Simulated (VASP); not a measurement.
# ZrBr (R-3m) in VASP: further runs, part 2 of 2

VASP 6.6.1. The steps go on from the part before.

## Step 3: Electric field gradients, LDA (24.36 Å³/atom)

This run uses another cell than the first one, of 24.36 Å³/atom.

File INCAR:

```
  PREC = Accurate
  ENCUT = 520
  EDIFF = 1E-8
  ISMEAR = -1
  SIGMA = 0.02
  LREAL = False
  LASPH = True
  NELM = 80
  ALGO = Normal
  ISIF = 2
  LWAVE = False
  LCHARG = False
  GGA = CA
  LEFG = True
  NBANDS = 27
```

File KPOINTS:

```
regular mesh
0
Gamma
  10 10 10
```

File POSCAR:

```
ZrBr
1.0
    1.7397956548      1.0044714896      9.2941994501
   -1.7397956548      1.0044714896      9.2941994501
    0.0000000000     -2.0089429792      9.2941994501
Zr Br
2 2
Direct
    0.2092000000      0.2092000000      0.2092000000
    0.7908000000      0.7908000000      0.7908000000
    0.3917000000      0.3917000000      0.3917000000
    0.6083000000      0.6083000000      0.6083000000
```

Potentials or basis: VASP PAW LDA potentials, release 64 (Zr_sv, Br).

Run with:

```console
$ cat potpaw_LDA.64/Zr_sv/POTCAR potpaw_LDA.64/Br/POTCAR > POTCAR
$ mpirun -np 1 vasp_std > vasp.out
```

OUTCAR:

```text
PREC = Accurate
   ENCUT = 520
   EDIFF = 1E-8
   ISMEAR = -1
   LREAL = False
   LASPH = True
   NELM = 80
   ISIF = 2
   GGA = CA

 ion  position               nearest neighbor table
   1  0.209  0.209  0.209-   4 2.72   4 2.72   4 2.72   2 3.11   2 3.11   2 3.11
   2  0.791  0.791  0.791-   3 2.72   3 2.72   3 2.72   1 3.11   1 3.11   1 3.11
   3  0.392  0.392  0.392-   2 2.72   2 2.72   2 2.72
   4  0.608  0.608  0.608-   1 2.72   1 2.72   1 2.72

  LATTYP: Found a trigonal (rhomboedric) cell.
 ALAT       =     9.5088377477
 COS(alpha) =     0.9330467589

  Lattice vectors:

 A1 = (   1.7397956548,   1.0044714896,   9.2941994501)
 A2 = (  -1.7397956548,   1.0044714896,   9.2941994501)
 A3 = (   0.0000000000,  -2.0089429792,   9.2941994501)

Analysis of symmetry for initial positions (statically):
=====================================================================
 Subroutine PRICEL returns:
 Original cell was already a primitive cell.

 Routine SETGRP: Setting up the symmetry group for a
 trigonal (rhombohedral) supercell.
[... 920 lines left out ...]
      0.00000      0.00000      5.83304         0.000000     -0.000000     -0.475009
      0.00000      0.00000     22.04956         0.000000     -0.000000      0.475009
      0.00000      0.00000     10.92161         0.000000      0.000000     -0.083413
      0.00000      0.00000     16.96098         0.000000      0.000000      0.083413
 -----------------------------------------------------------------------------------
    total drift:                                0.000000     -0.000000      0.000000

  FREE ENERGIE OF THE ION-ELECTRON SYSTEM (eV)
  ---------------------------------------------------
  free  energy   TOTEN  =       -27.0624818331 eV

  energy  without entropy=      -27.0601772623  energy(sigma->0) =      -27.06132955

 Electric field gradients (V/A^2)
---------------------------------------------------------------------
 ion       V_xx      V_yy      V_zz      V_xy      V_xz      V_yz
---------------------------------------------------------------------
   1       7.904     7.904   -15.808    -0.000    -0.000     0.000
   2       7.904     7.904   -15.808    -0.000    -0.000     0.000
   3     -11.818   -11.818    23.636     0.000    -0.000     0.000
   4     -11.818   -11.818    23.636    -0.000    -0.000     0.000
---------------------------------------------------------------------

 Electric field gradients after diagonalization (V/A^2)
 (convention: |V_zz| > |V_xx| > |V_yy|)
----------------------------------------------------------------------
 ion       V_xx      V_yy      V_zz     asymmetry (V_yy - V_xx)/ V_zz
----------------------------------------------------------------------
   1       7.904     7.904   -15.808       0.000
   2       7.904     7.904   -15.808       0.000
   3     -11.818   -11.818    23.636       0.000
   4     -11.818   -11.818    23.636       0.000
----------------------------------------------------------------------

           NMR quadrupolar parameters

 Cq : quadrupolar parameter    Cq=e*Q*V_zz/h
 eta: asymmetry parameters     (V_yy - V_xx)/ V_zz
 Q  : nuclear electric quadrupole moment in mb (millibarn)
----------------------------------------------------------------------
 ion       Cq(MHz)       eta       Q (mb)
----------------------------------------------------------------------
   1      -0.038       0.000       1.000
   2      -0.038       0.000       1.000
   3       0.057       0.000       1.000
   4       0.057       0.000       1.000
----------------------------------------------------------------------
```

OSZICAR:

```text
N       E                     dE             d eps       ncg     rms          rms(c)
DAV:   1     0.329609926487E+03    0.32961E+03   -0.19483E+04  6272   0.133E+03
DAV:   2    -0.144991922932E+01   -0.33106E+03   -0.32373E+03  7577   0.356E+02
DAV:   3    -0.267718333864E+02   -0.25322E+02   -0.25100E+02  9940   0.801E+01
DAV:   4    -0.285093551632E+02   -0.17375E+01   -0.17337E+01  8756   0.183E+01
DAV:   5    -0.285802897720E+02   -0.70935E-01   -0.70926E-01  9095   0.289E+00    0.171E+01
DAV:   6    -0.273579546009E+02    0.12223E+01   -0.21020E+00  6650   0.799E+00    0.703E+00
DAV:   7    -0.270709125110E+02    0.28704E+00   -0.12281E+00  7561   0.516E+00    0.119E+00
DAV:   8    -0.270632284289E+02    0.76841E-02   -0.56929E-02  8882   0.170E+00    0.617E-01
DAV:   9    -0.270625617093E+02    0.66672E-03   -0.60089E-03  7461   0.472E-01    0.149E-01
DAV:  10    -0.270624822472E+02    0.79462E-04   -0.67514E-04  8023   0.146E-01    0.445E-02
DAV:  11    -0.270624790380E+02    0.32092E-05   -0.46692E-05  9372   0.369E-02    0.158E-02
DAV:  12    -0.270624819339E+02   -0.28959E-05   -0.11388E-05  8392   0.214E-02    0.569E-03
DAV:  13    -0.270624817775E+02    0.15641E-06   -0.10931E-06  8650   0.695E-03    0.172E-03
DAV:  14    -0.270624818113E+02   -0.33793E-07   -0.18307E-07  8820   0.208E-03    0.673E-04
DAV:  15    -0.270624818320E+02   -0.20638E-07   -0.33714E-08  6321   0.108E-03    0.166E-04
DAV:  16    -0.270624818331E+02   -0.11664E-08   -0.22448E-09  4063   0.346E-04
   1 F= -.27062482E+02 E0= -.27061330E+02  d E =-.230457E-02
```

stdout:

```text
POSCAR found type information on POSCAR ZrBr
 POSCAR found :  2 types and       4 ions
 scaLAPACK will be used
 LDA part: xc-table for (Slater(with rela. corr.)+CA(PZ))
 , standard interpolation
 POSCAR, INCAR and KPOINTS ok, starting setup
 FFT: planning ... GRIDC
 FFT: planning ... GRID_SOFT
 FFT: planning ... GRID
 WAVECAR not read
 entering main loop
ion   1

ion   2

ion   3

ion   4
```

It took 45 min on 1 thread of Intel Xeon Platinum 8259CL at 2.50GHz (Skylake/Cascade Lake), shared host; peak memory 0.69 GiB.

What came out:

| Property | Result |
| --- | --- |
| Free energy | -27.0625 eV |
| Pressure | -1.5 GPa |
| Largest force | 0.475 eV/Å |
| Band gap on the k mesh | zero (bands 19 and 20 overlap by 0.29 eV) |
| Largest electric field gradient by atom | Zr -15.8; Br +23.6 V/Å² |

Forces in eV/Å, atoms in the order of the input:
```
Zr   0.000  0.000 -0.475
Zr   0.000  0.000  0.475
Br   0.000  0.000 -0.083
Br   0.000  0.000  0.083
```

Stress tensor (GPa, compression positive):
```
-1.60  0.00  0.00
 0.00 -1.60  0.00
 0.00  0.00 -1.41
```

Levels at points of the mesh, in eV from the Fermi level:
| k point | band 15 | band 16 | band 17 | band 18 | band 19 | band 20 | band 21 | band 22 | band 23 | band 24 |
| --- | --- | --- | --- | --- | --- | --- | --- | --- | --- | --- |
| (0.00, 0.00, 0.00) | -3.54 | -3.54 | -2.57 | -1.39 | 0.28 | 0.28 | 0.60 | 0.95 | 0.95 | 1.65 |
| (0.50, 0.00, 0.00) | -4.42 | -4.36 | -2.07 | -1.21 | -1.10 | -0.01 | 1.07 | 2.93 | 3.28 | 3.36 |
| (0.50, 0.50, 0.00) | -4.51 | -4.25 | -2.24 | -1.07 | -0.95 | 0.00 | 0.98 | 3.09 | 3.25 | 3.28 |
| (0.50, 0.50, 0.50) | -3.61 | -3.61 | -1.89 | -1.84 | 0.25 | 0.25 | 0.62 | 0.99 | 0.99 | 1.65 |

Electric field gradients, principal values (V/Å²):
| atom | least | middle | greatest (by size) |
| --- | --- | --- | --- |
| 1 Zr | 7.904 | 7.904 | -15.808 |
| 2 Zr | 7.904 | 7.904 | -15.808 |
| 3 Br | -11.818 | -11.818 | 23.636 |
| 4 Br | -11.818 | -11.818 | 23.636 |

Caveat: without QUAD_EFG the Cq values of the log hold for a quadrupole moment of 1 mb, not for the nuclei.
